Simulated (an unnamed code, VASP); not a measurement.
## ZrH in VASP and in the unnamed code

File POSCAR:

```
ZrH
1.0
    3.3725033664      0.0000000000      0.0000000000
    0.0000000000      3.3725033664      0.0000000000
    0.0000000000      0.0000000000      4.5521600000
Zr H
2 2
Direct
    0.0000000000      0.5000000000      0.0000000000
    0.5000000000      0.0000000000      0.5000000000
    0.0000000000      0.0000000000      0.7500000000
    0.0000000000      0.0000000000      0.2500000000
```

INCAR.step1

```
ALGO = Normal
EDIFF = 1E-5
ENCUT = 550
GGA = PE
GGA_COMPAT = F
ISMEAR = 0
LASPH = T
LCHARG = F
LREAL = F
LWAVE = T
NBANDS = 21
NELM = 120
PREC = Accurate
SIGMA = 0.15
```

INCAR.step2

```
ALGO = Normal
EDIFF = 1E-6
ENCUT = 550
GGA_COMPAT = F
ISIF = 2
ISMEAR = 0
ISTART = 1
LASPH = T
LCHARG = F
LMIXTAU = T
LREAL = F
LWAVE = F
METAGGA = R2SCAN
NBANDS = 21
NELM = 120
PREC = Accurate
SIGMA = 0.15
```

File KPOINTS:

```
k-points
0
Gamma
  14 14 10
```

Input for the unnamed code:

```yaml
crystal:
  lattice:
    - [3.3725033664, 0.0, 0.0]
    - [0.0, 3.3725033664, 0.0]
    - [0.0, 0.0, 4.55216]
  atoms:
    - { symbol: Zr, position: [0.0, 0.5, 0.0] }
    - { symbol: Zr, position: [0.5, 0.0, 0.5] }
    - { symbol: H, position: [0.0, 0.0, 0.75] }
    - { symbol: H, position: [0.0, 0.0, 0.25] }
basis:
  ecutwfc: 500
kpoints:
  mp_grid: { grid: [14, 14, 10] }
hamiltonian:
  xc: r2scan
scf:
  occupations: { method: gaussian, width: 0.15 }
output:
  forces: true
  stress: true
  eigenvalues: true
  write_density: true
  write_potential: true
  elf: true
  volumetric_format: npy
```

Change from the starting cell: strain +0.040 along x and y, -0.080 along z, atoms carried along.

Alike in both runs: task single point; functional r2SCAN; k mesh 14 × 14 × 10; occupations gaussian, width 0.15 eV; no spin polarisation.

|  | VASP | unnamed code |
| --- | --- | --- |
| version | VASP 6.6.1 | unnamed code |
| potentials or method | VASP PAW PBE potentials, release 64 (Zr_sv, H) | scalar-relativistic, plane waves, PAW |
| plane-wave cutoff (eV) | 550 | 500 |
| valence electrons in the cell | 26 | 26 |

```csv
,VASP,unnamed code,unnamed code less VASP
gap on the k mesh at the Fermi level (eV),none,none,-
pressure (GPa),2.1,2.1,+0.04
"traceless stress, the component that is largest in VASP (GPa)",3.08,3.07,-0.004
```

VASP's potentials were made for PBE, not for r2SCAN. A gap of «none» marks a metal or a gap that the smearing closes.

Time and hardware:

- unnamed code: 21 s of wall time on 1 thread of a virtual AMD Turin (Zen 5), started by `dft run input.yaml --threads 1 --pin off --max-ram 2560MiB --backend cpu --events-out ev --progress --plain --runs-dir out`.

Each run was timed once on a shared host, so it is rough. A run may also have computed things that aren't shown. The unnamed code was a development build. These times show the scale of the cost.
